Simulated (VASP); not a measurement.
MgO3: single point with PBE

The system is MgO3.

```xyz
4
Lattice="2.8012 0.0000 0.0000 0.0000 6.6036 0.0000 0.0000 0.0000 5.2556" Properties=species:S:1:pos:R:3 pbc="T T T"
Mg    0.0000    0.0000    0.0000
O     1.4006    0.0000    3.8829
O     0.0000    0.0000    2.6278
O     1.4006    0.0000    1.3727
```

The cell was generated, and may not be a known phase.

| Item | Value |
| --- | --- |
| Program | VASP 6.6.1 |
| Task | single point |
| Functional | PBE |
| Potentials or basis | VASP PAW PBE potentials, release 64 (Mg, O) |
| Cutoff | 520 eV |
| k mesh | 12 × 8 × 8 |
| Occupations | gaussian, width 0.01 eV |
| Spin | no spin polarisation |
| Dipole correction | no |
| Further INCAR settings | ALGO = Fast; EDIFF = 1e-06; NBANDS = 18 |

```json
{
 "Pressure": "-0.1 GPa",
 "Largest force": "0.015 eV/Å",
 "Band gap on the k mesh": "zero (bands 10 and 11 overlap by 0.01 eV)"
}
```

Forces on the atoms (eV/Å):
```
Mg   0.000  0.000  0.000
O    0.000  0.000  0.015
O    0.000  0.000  0.000
O    0.000  0.000 -0.015
```

Levels at points of the mesh, in eV from the Fermi level:
```csv
k point,band 7,band 8,band 9,band 10,band 11,band 12,band 13,band 14
"(0.00, 0.00, 0.00)",-3.44,-1.80,-1.75,-0.39,0.83,1.23,3.46,6.13
"(0.50, 0.00, 0.00)",-2.04,-1.99,-1.19,-1.14,1.61,1.69,7.44,8.17
"(0.00, 0.50, 0.00)",-3.44,-1.80,-1.75,-0.41,0.83,1.23,4.42,4.66
"(0.50, 0.50, 0.00)",-2.05,-2.00,-1.19,-1.14,1.61,1.69,7.45,8.05
"(0.00, 0.00, 0.50)",-2.40,-1.80,-1.62,-0.36,0.05,1.26,4.30,5.84
"(0.50, 0.00, 0.50)",-2.43,-2.04,-1.64,-1.54,1.15,2.50,7.80,8.04
"(0.00, 0.50, 0.50)",-2.42,-1.80,-1.62,-0.35,0.05,1.26,4.94,5.33
"(0.50, 0.50, 0.50)",-2.43,-2.04,-1.65,-1.54,1.15,2.50,7.53,8.26
```

Run time: 6.5 min on 1 thread of Oxide Virtual Turin-like Processor, on a shared host, peak memory 0.36 GiB.
